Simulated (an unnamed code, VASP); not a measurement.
## Two plane-wave programs on Na

```xyz
1
Lattice="-2.3769 2.3769 1.6805 2.3769 -2.3769 1.6805 2.3769 2.3769 -1.6805" Properties=species:S:1:pos:R:3 pbc="T T T"
Na    0.0000    0.0000    0.0000
```

Alike in both runs: task single point; functional r2SCAN; k mesh 18 × 18 × 18; occupations gaussian, width 0.15 eV; no spin polarisation.

```csv
,VASP,unnamed code
version,VASP 6.6.1,unnamed code
potentials or method,"VASP PAW PBE potentials, release 64 (Na_pv)","scalar-relativistic, plane waves, PAW"
plane-wave cutoff (eV),520,500
valence electrons in the cell,7,9
```

The unnamed code gave:

* gap on the k mesh at the Fermi level (eV): none
* pressure (GPa): 0.1
* traceless stress, the component that is largest in VASP (GPa): 1.77

Q: Estimate VASP's values.

A: gap on the k mesh at the Fermi level (eV): none; pressure (GPa): 0.2; traceless stress, the component that is largest in VASP (GPa): 1.66.

VASP's potentials were made for PBE, not for r2SCAN. A gap of «none» marks a metal or a gap that the smearing closes. VASP's potentials hold 7 valence electrons a cell and the unnamed code's 9, so a difference there can come from the potentials and not from the codes.
